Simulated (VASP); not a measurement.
# CrSO in VASP: notebook

Aim: see how the results for CrSO move with the level of theory and the settings. Levels: PBE, LDA, r2SCAN. Tasks: single point.

Everything below comes from runs of VASP 6.6.1. Logs are shortened: lines on timing, memory, paths and dates and some standing lists are left out, and cuts for length are marked.

**1. The cell of the first run**

The cell holds a slab with vacuum, 3 atoms: a = 2.924 Å, b = 2.924 Å, c = 29.044 Å, α = 90.00°, β = 90.00°, γ = 120.00°.

**2. Single point, PBE**

Input file INCAR:

```
SYSTEM = CrSO
ALGO = Normal ; DIPOL = 0.5 0.5 0.310
EDIFF = 1E-6 ; ENCUT = 520
GGA = PE ; IDIPOL = 3
ISIF = 2 ; ISMEAR = -1
LASPH = .TRUE. ; LCHARG = .FALSE.
LDIPOL = .TRUE. ; LREAL = .FALSE.
LWAVE = .FALSE. ; NBANDS = 19
NELM = 80 ; PREC = Accurate
SIGMA = 0.02
```

Input file KPOINTS:

```
k-points
0
G
  12 12 1
  0 0 0
```

Input file POSCAR:

```
CrSO
1.0
    2.9244208920      0.0000000000      0.0000000000
   -1.4622104460      2.5326227839      0.0000000000
    0.0000000000      0.0000000000     29.0441106616
Cr O S
1 1 1
Direct
    0.0000000000      0.0000000000      0.3176355729
    0.3333333333      0.6666666667      0.3480537198
    0.6666666667      0.3333333333      0.2639311839
```

Potentials or basis: VASP PAW PBE potentials, release 64 (Cr_pv, O, S).

On the command line:

```bash
$ cat potpaw_PBE.64/Cr_pv/POTCAR potpaw_PBE.64/O/POTCAR potpaw_PBE.64/S/POTCAR > POTCAR
$ mpirun -np 1 vasp_std > vasp.out
```

OUTCAR:

```text
SYSTEM = CrSO
   EDIFF = 1E-6
   ENCUT = 520
   GGA = PE
   ISIF = 2
   ISMEAR = -1
   LASPH = .TRUE.
   LREAL = .FALSE.
   NELM = 80
   PREC = Accurate

 ion  position               nearest neighbor table
   1  0.000  0.000  0.318-   2 1.91   2 1.91   2 1.91   3 2.30   3 2.30   3 2.30
   2  0.333  0.667  0.348-   1 1.91   1 1.91   1 1.91
   3  0.667  0.333  0.264-   1 2.30   1 2.30   1 2.30

  LATTYP: Found a hexagonal cell.
 ALAT       =     2.9244208920
 C/A-ratio  =     9.9315767922

  Lattice vectors:

 A1 = (   2.9244208920,   0.0000000000,   0.0000000000)
 A2 = (  -1.4622104460,   2.5326227839,   0.0000000000)
 A3 = (   0.0000000000,   0.0000000000,  29.0441106616)

Analysis of symmetry for initial positions (statically):
=====================================================================
 Subroutine PRICEL returns:
 Original cell was already a primitive cell.

 Routine SETGRP: Setting up the symmetry group for a
 hexagonal supercell.

 Subroutine GETGRP returns: Found  6 space group operations
 (whereof  6 operations were pure point group operations)
 out of a pool of 24 trial point group operations.

The static configuration has the point symmetry C_3v.

Analysis of symmetry for dynamics (positions and initial velocities):
=====================================================================
 Subroutine PRICEL returns:
 Original cell was already a primitive cell.

 Routine SETGRP: Setting up the symmetry group for a
 hexagonal supercell.

 Subroutine GETGRP returns: Found  6 space group operations
 (whereof  6 operations were pure point group operations)
 out of a pool of 24 trial point group operations.

The dynamic configuration has the point symmetry C_3v.

 Subroutine INISYM returns: Found  6 space group operations
 (whereof  6 operations are pure point group operations),
 and found     1 'primitive' translations

----------------------------------------------------------------------------------------

                                     Primitive cell

  volume of cell :     215.1139

  direct lattice vectors                    reciprocal lattice vectors
     2.924420892  0.000000000  0.000000000     0.341948043  0.197423794  0.000000000
    -1.462210446  2.532622784  0.000000000     0.000000000  0.394847589  0.000000000
     0.000000000  0.000000000 29.044110662     0.000000000  0.000000000  0.034430388

[... 82 lines left out ...]
   NSW    =      0    number of steps for IOM
   IBRION =     -1    ionic relax: 0-MD 1-quasi-New 2-CG
   NFREE  =      0    steps in history (QN), initial steepest desc. (CG)
   ISIF   =      2    stress and relaxation
   ISYM   =      2    0-nonsym 1-usesym 2-fastsym
   POTIM  = 0.5000    time-step for ionic-motion
   TEBEG  =    0.0;   TEEND  =   0.0 temperature during run
   PSTRESS=    0.0 pullay stress
   NELECT =      24.0000    total number of electrons
   NUPDOWN=      -1.0000    fix difference up-down
   EMIN   =  10.00;   EMAX   =-10.00  energy-range for DOS
   EFERMI =   0.00;   METHOD = LEGACY
   ISMEAR =    -1;   SIGMA  =   0.02  broadening in eV -4-tet -1-fermi 0-gaus
   EFERMI_NEDOS =   21; number of points for ismear=-14 and -15
   IALGO  =     38    algorithm
   IMIX   =      4    mixing-type and parameters
     AMIX     =   0.40;   BMIX     =  1.00
     AMIX_MAG =   1.60;   BMIX_MAG =  1.00
  volume/ion in A,a.u.               =      71.70       483.89
  Fermi-wavevector in a.u.,A,eV,Ry     =   0.788114  1.489320  8.450902  0.621124
  Thomas-Fermi vector in A             =   1.892991
   LORBIT       =      0    0 simple, 1 ext, 2 COOP (PROOUT), +10 PAW based schemes
   GGA     = PE    functional components
   LHFCALC =     F    Hartree Fock is set to
   AEXX    =    0.0000 exact exchange contribution
   IVDW    =     0    specifies the selected vdW correction
   LEPSILON=     F    determine dielectric tensor
   LRPA    =     F    only Hartree local field effects (RPA)
 non-spin polarized calculation
  energy-cutoff  :      520.00
  volume of cell :      215.11
 maximum number of plane-waves:      5893
 NGX is ok and might be reduce to    24
   NGX = 11   NGY = 11   NGZ =109

 dipolmoment           0.000000      0.000000     -0.025161 electrons x Angstroem

 number of electron      23.9999997 magnetization

 dipolmoment           0.000000      0.000000      0.044015 electrons x Angstroem

 Free energy of the ion-electron system (eV)
  ---------------------------------------------------
  ext. energy  EPLUGINS =         0.00000000
  ---------------------------------------------------
  free energy    TOTEN  =       -21.54187592 eV

  energy without entropy =      -21.54138112  energy(sigma->0) =      -21.54162852

 E-fermi :  -3.2683     XC(G=0):  -2.3570

 val. band max:       -3.3830028570   @ k =   0.3333   0.3333   0.0000
 cond. band min:      -3.2660000387   @ k =   0.3333   0.3333   0.0000
 fundamental gap:      0.1170028183
 Fermi energy:        -3.2683451897

 k-point     1 :       0.0000    0.0000    0.0000
  band No.  band energies     occupation
      1     -47.2480      2.00000
      2     -47.2441      2.00000
      3     -47.2441      2.00000
      4     -22.8998      2.00000
      5     -18.4582      2.00000
      6      -9.7637      2.00000
[... 395 lines left out ...]
      6      -9.5282      2.00000
[... 11 lines left out ...]
     18       4.3628      0.00000
     19       5.1223      0.00000

------------------------ aborting loop because EDIFF is reached ----------------------------------------

 vacuum level on the upper side and lower side of the slab       (xc-potential included)         0.520        -0.536

  FORCE on cell =-STRESS in cart. coord.  units (eV):
  Direction    XX          YY          ZZ          XY          YZ          ZX
  --------------------------------------------------------------------------------------
  -------------------------------------------------------------------------------------
  Total        0.5665199      0.5665199      0.9193786      0.0000000      0.0000000      0.0000000
  in kB        4.2194642      4.2194642      6.8475702      0.0000000      0.0000000      0.0000000
  external PRESSURE =       5.0954995 kB  Pullay stress =       0.0000000 kB

 VOLUME and BASIS-vectors are now :
 -----------------------------------------------------------------------------
  energy-cutoff  :      520.00
  volume of cell :      215.11
      direct lattice vectors                 reciprocal lattice vectors
     2.924420892  0.000000000  0.000000000     0.341948043  0.197423794  0.000000000
    -1.462210446  2.532622784  0.000000000     0.000000000  0.394847589  0.000000000
     0.000000000  0.000000000 29.044110662     0.000000000  0.000000000  0.034430388

 POSITION                                       TOTAL-FORCE (eV/Angst)
 -----------------------------------------------------------------------------------
      0.00000      0.00000      9.22544         0.000000     -0.000000     -0.056634
     -0.00000      1.68842     10.10891        -0.000000      0.000000      0.427961
      1.46221      0.84421      7.66565         0.000000      0.000000     -0.371327
 -----------------------------------------------------------------------------------
    total drift:                                0.000000     -0.000001      0.000725

  FREE ENERGIE OF THE ION-ELECTRON SYSTEM (eV)
  ---------------------------------------------------
  free  energy   TOTEN  =       -21.5418759227 eV

  energy  without entropy=      -21.5413811245  energy(sigma->0) =      -21.54162852

 vacuum level on the upper side and lower side of the slab         2.729         1.654
```

OSZICAR:

```text
N       E                     dE             d eps       ncg     rms          rms(c)
DAV:   1     0.185583521329E+03    0.18558E+03   -0.11712E+04   898   0.973E+02
DAV:   2    -0.326472783141E+01   -0.18885E+03   -0.18452E+03   920   0.257E+02
DAV:   3    -0.265982890093E+02   -0.23334E+02   -0.23139E+02   893   0.882E+01
[... 19 lines left out ...]
DAV:  23    -0.215418657478E+02   -0.12558E-04   -0.61971E-07   642   0.501E-03    0.140E-03
DAV:  24    -0.215418714033E+02   -0.56555E-05   -0.29135E-07   682   0.401E-03    0.434E-04
DAV:  25    -0.215418735458E+02   -0.21425E-05   -0.38291E-08   521   0.117E-03    0.150E-04
DAV:  26    -0.215418756419E+02   -0.20961E-05   -0.60163E-08   624   0.729E-04    0.139E-04
DAV:  27    -0.215418759227E+02   -0.28077E-06   -0.24349E-09   508   0.258E-04
   1 F= -.21541876E+02 E0= -.21541629E+02  d E =-.494798E-03
```

stdout:

```text
POSCAR found type information on POSCAR CrO S
 POSCAR found :  3 types and       3 ions
 scaLAPACK will be used
 LDA part: xc-table for (Slater+PW92), standard interpolation
 POSCAR, INCAR and KPOINTS ok, starting setup
 FFT: planning ... GRIDC
 FFT: planning ... GRID_SOFT
 FFT: planning ... GRID
 WAVECAR not read
 entering main loop
```

Run time: 4.6 min. Hardware: 1 thread of Oxide Virtual Turin-like, shared host; peak memory 0.32 GiB.

Results:

* Free energy: -21.5419 eV
* Largest force: 0.428 eV/Å
* Band gap on the k mesh: zero (bands 12 and 13 overlap by 0.07 eV)

Forces on the atoms (eV/Å):
```
Cr   0.000  0.000 -0.057
O    0.000  0.000  0.428
S    0.000  0.000 -0.371
```

Levels at points of the mesh, in eV from the Fermi level:
```csv
k point,band 8,band 9,band 10,band 11,band 12,band 13,band 14,band 15,band 16,band 17
"(0.00, 0.00, 0.00)",-5.47,-3.54,-0.84,-0.84,0.07,0.07,0.38,3.30,3.30,4.29
"(0.50, 0.00, 0.00)",-5.03,-4.47,-3.48,-1.99,-0.58,0.24,0.39,2.72,2.80,6.10
```

Caveat: the run has no spin polarisation; semilocal functionals often make such compounds metallic where correlation or magnetic order opens a gap, which also shifts bond lengths.

**3. Single point, LDA**

Input file INCAR:

```
SYSTEM = CrSO
PREC     = Accurate       ! precision mode
ENCUT    = 520            ! plane-wave cutoff, eV
EDIFF    = 1E-6           ! SCF threshold, eV
ISMEAR   = -1             ! smearing method
SIGMA    = 0.02           ! smearing width, eV
LREAL    = .False.        ! projectors in reciprocal space
LASPH    = .True.         ! aspherical terms in the spheres
NELM     = 60             ! most SCF steps
ALGO     = Normal         ! electronic algorithm
ISIF     = 2              ! what is computed and relaxed
LWAVE    = .False.        ! write WAVECAR
LCHARG   = .True.         ! write CHGCAR
LDIPOL   = .True.       
IDIPOL   = 3            
DIPOL    = 0.5 0.5 0.310
LELF     = .True.         ! ELF
LVHAR    = .True.       
LVACPOTAV= .True.       
NBANDS   = 19             ! bands
```

Input file KPOINTS:

```
Automatic mesh
0
Gamma
  12 12 1
  0 0 0
```

POSCAR is that of step 2.

Potentials or basis: VASP PAW LDA potentials, release 64 (Cr_pv, O, S).

On the command line:

```bash
$ cat potpaw_LDA.64/Cr_pv/POTCAR potpaw_LDA.64/O/POTCAR potpaw_LDA.64/S/POTCAR > POTCAR
$ mpirun -np 1 vasp_std > vasp.out
```

It took 3.6 min on 1 thread of Oxide Virtual Turin-like, shared host; peak memory 0.27 GiB.

Results (log left out):

```
Free energy            : -24.1074 eV
Largest force          : 0.395 eV/Å
Band gap on the k mesh : zero (bands 12 and 13 overlap by 0.11 eV)
```

Forces in eV/Å, atoms in the order of the input:
```
Cr   0.000  0.000  0.163
O    0.000  0.000 -0.395
S    0.000  0.000  0.233
```

Levels at points of the mesh, in eV from the Fermi level:
| k point | band 10 | band 11 | band 12 | band 13 | band 14 | band 15 |
| --- | --- | --- | --- | --- | --- | --- |
| (0.00, 0.00, 0.00) | -0.82 | -0.82 | 0.11 | 0.11 | 0.40 | 3.32 |
| (0.50, 0.00, 0.00) | -3.41 | -1.94 | -0.56 | 0.25 | 0.41 | 2.73 |

Caveat: the run has no spin polarisation; semilocal functionals often make such compounds metallic where correlation or magnetic order opens a gap, which also shifts bond lengths. With open d or f shells a metallic result of LDA can be an artefact of self-interaction; +U or a hybrid may open a gap.

**4. Single point, r2SCAN**

POSCAR is that of step 3.

Input file INCAR.step1:

```
PREC = Accurate ; ENCUT = 520
ISMEAR = -1 ; SIGMA = 0.02
LREAL = False ; LASPH = True
NELM = 100 ; LDIPOL = True
IDIPOL = 3 ; DIPOL = 0.5 0.5 0.310
NBANDS = 19 ; GGA = PE
ALGO = Normal ; EDIFF = 1E-4
LWAVE = True ; LCHARG = False
```

Input file INCAR.step2:

```
PREC = Accurate ; ENCUT = 520
EDIFF = 1E-6 ; ISMEAR = -1
SIGMA = 0.02 ; LREAL = False
LASPH = True ; NELM = 100
ALGO = Normal ; ISIF = 2
LWAVE = False ; LCHARG = False
LDIPOL = True ; IDIPOL = 3
DIPOL = 0.5 0.5 0.310 ; METAGGA = R2SCAN
LMIXTAU = True ; NBANDS = 19
ISTART = 1
```

Input file KPOINTS:

```
Automatic mesh
0
Gamma
  12 12 1
```

Potentials or basis: VASP PAW PBE potentials, release 64 (Cr_pv, O, S).

On the command line:

```bash
$ cat potpaw_PBE.64/Cr_pv/POTCAR potpaw_PBE.64/O/POTCAR potpaw_PBE.64/S/POTCAR > POTCAR
$ cp INCAR.step1 INCAR
$ mpirun -np 1 vasp_std > vasp.out
$ cp INCAR.step2 INCAR
$ mpirun -np 1 vasp_std > vasp.out
```

Wall time 14 min (1 thread of Oxide Virtual Turin-like, shared host); peak memory 0.41 GiB.

Results (log left out):

```yaml
Free_energy: -31.9287 eV
Largest_force: 0.095 eV/Å
Band_gap_on_the_k_mesh: zero (filled and empty bands touch)
```

Forces on the atoms (eV/Å):
```
Cr   0.000  0.000 -0.095
O    0.000  0.000  0.077
S    0.000  0.000  0.018
```

Levels at points of the mesh, in eV from the Fermi level:
```csv
k point,band 8,band 9,band 10,band 11,band 12,band 13,band 14,band 15,band 16,band 17
"(0.00, 0.00, 0.00)",-5.76,-3.80,-0.96,-0.96,0.01,0.01,0.41,2.19,3.46,3.46
"(0.50, 0.00, 0.00)",-5.34,-4.72,-3.74,-2.20,-0.62,0.24,0.40,2.19,2.86,2.90
```

Caveat: the PAW data sets were made with another functional, which shifts forces and pressure a little; the run has no spin polarisation; semilocal functionals often make such compounds metallic where correlation or magnetic order opens a gap, which also shifts bond lengths.

**5. Single point, r2SCAN**

POSCAR is that of step 4.

Input file INCAR.step1:

```
SYSTEM = CrSO
  ALGO = Normal
  DIPOL = 0.5 0.5 0.310
  EDIFF = 1E-4
  ENCUT = 520
  GGA = PE
  IDIPOL = 3
  ISMEAR = -1
  LASPH = .True.
  LCHARG = .False.
  LDIPOL = .True.
  LREAL = .False.
  LWAVE = .True.
  NBANDS = 19
  NELM = 60
  PREC = Accurate
  SIGMA = 0.02
```

Input file INCAR.step2:

```
SYSTEM = CrSO
  ALGO = Normal
  DIPOL = 0.5 0.5 0.310
  EDIFF = 1E-6
  ENCUT = 520
  IDIPOL = 3
  ISIF = 2
  ISMEAR = -1
  ISTART = 1
  LASPH = .True.
  LCHARG = .False.
  LDIPOL = .True.
  LMIXTAU = .True.
  LREAL = .False.
  LWAVE = .False.
  METAGGA = R2SCAN
  NBANDS = 19
  NELM = 60
  PREC = Accurate
  SIGMA = 0.02
```

Input file KPOINTS:

```
k-points
0
Gamma
  12 12 1
  0 0 0
```

On the command line:

```bash
$ cat potpaw_PBE.64/Cr_pv/POTCAR potpaw_PBE.64/O/POTCAR potpaw_PBE.64/S/POTCAR > POTCAR
$ cp INCAR.step1 INCAR
$ mpirun -np 1 vasp_std > vasp.out
$ cp INCAR.step2 INCAR
$ mpirun -np 1 vasp_std > vasp.out
```

Wall time 9.2 min (1 thread of Oxide Virtual Turin-like, shared host); peak memory 0.41 GiB.

Results (log left out):

| Quantity | Value |
| --- | --- |
| Free energy | -31.9287 eV |
| Largest force | 0.095 eV/Å |
| Band gap on the k mesh | zero (filled and empty bands touch) |

Forces in eV/Å, atoms in the order of the input:
```
Cr   0.000  0.000 -0.095
O    0.000  0.000  0.077
S    0.000  0.000  0.018
```

Levels at points of the mesh, in eV from the Fermi level:
| k point | band 10 | band 11 | band 12 | band 13 | band 14 | band 15 |
| --- | --- | --- | --- | --- | --- | --- |
| (0.00, 0.00, 0.00) | -0.96 | -0.96 | 0.01 | 0.01 | 0.41 | 2.19 |
| (0.50, 0.00, 0.00) | -3.74 | -2.20 | -0.62 | 0.24 | 0.40 | 2.19 |

Caveat: the PAW data sets were made with another functional, which shifts forces and pressure a little; the run has no spin polarisation; semilocal functionals often make such compounds metallic where correlation or magnetic order opens a gap, which also shifts bond lengths.

**6. The runs side by side**

| level | potentials or basis | gap on the mesh (eV) | largest force (eV/Å) |
| --- | --- | --- | --- |
| PBE | VASP PAW PBE potentials, release 64 (Cr_pv, O, S) | none | 0.43 |
| LDA | VASP PAW LDA potentials, release 64 (Cr_pv, O, S) | none | 0.40 |
| r2SCAN | VASP PAW PBE potentials, release 64 (Cr_pv, O, S) | none | 0.10 |

Alike in all rows: task single point; no spin polarisation; cell as given; k mesh 12 × 12 × 1; cutoff (eV) 520; smearing fermi-dirac 0.02 eV.

Caveats: the run has no spin polarisation; semilocal functionals often make such compounds metallic where correlation or magnetic order opens a gap, which also shifts bond lengths; the PAW data sets were made with another functional, which shifts forces and pressure a little (at least some runs).

Total energies depend on the potentials used, so only differences within one code and one set of settings carry meaning.

The gap in the log of VASP goes by the Fermi energy; the results here count the filled bands.